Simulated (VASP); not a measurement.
Wanted: the native input for a VASP 6.6.1 run.

| Quantity | Value |
| --- | --- |
| Task | single point |
| Functional | PBE |
| Potentials or basis | VASP PAW PBE potentials, release 64 (Y_sv, Al, N) |
| Cutoff | 600 eV |
| k mesh | 8 × 6 × 8 |
| Occupations | gaussian, width 0.02 eV |
| Spin | no spin polarisation |
| Dipole correction | no |
| Further INCAR settings | ALGO = Normal; EDIFF = 1e-06; NBANDS = 30 |

The structure of YAl3N4 lies in POSCAR:

```
YAl3N4
1.0
   -3.2934736993      0.0000000000      0.0000000000
    0.0000000000      5.7656701688      0.0277501732
    1.6467368496     -2.9081481634     -5.2594656682
Y Al N
1 3 4
Direct
    0.0037356280      0.3294470230      0.0074712560
    0.5023731152      0.8402288938      0.0047462304
    0.7550113089      0.4175604370      0.5100226179
    0.2403613939      0.9160559872      0.4807227878
    0.7921180913      0.1210936877      0.5842361825
    0.3081710010      0.6473758060      0.6163420019
    0.5769293780      0.2100895289      0.1538587561
    0.0573000836      0.7541486365      0.1146001671
```

The input as run:

INCAR

```
SYSTEM = YAl3N4
  ALGO = Normal
  EDIFF = 1E-6
  ENCUT = 600
  GGA = PE
  GGA_COMPAT = .False.
  ISIF = 2
  ISMEAR = 0
  LASPH = .True.
  LCHARG = .True.
  LELF = .True.
  LREAL = .False.
  LVHAR = .True.
  LWAVE = .False.
  NBANDS = 30
  NELM = 120
  PREC = Accurate
  SIGMA = 0.02
```

KPOINTS

```
k-points
0
Gamma
  8 6 8
  0 0 0
```

Potentials or basis: VASP PAW PBE potentials, release 64 (Y_sv, Al, N).

Launch:

```bash
$ cat potpaw_PBE.64/Y_sv/POTCAR potpaw_PBE.64/Al/POTCAR potpaw_PBE.64/N/POTCAR > POTCAR
$ mpirun -np 1 vasp_std > vasp.out
```

Results of the run:

* Pressure: -0.3 GPa
* Largest force: 0.012 eV/Å
* Band gap on the k mesh: 2.40 eV (least direct gap 2.93 eV)

Run time: 10 min on 1 thread of Oxide Virtual Turin-like Processor, with other jobs on the host, peak memory 0.5 GiB.
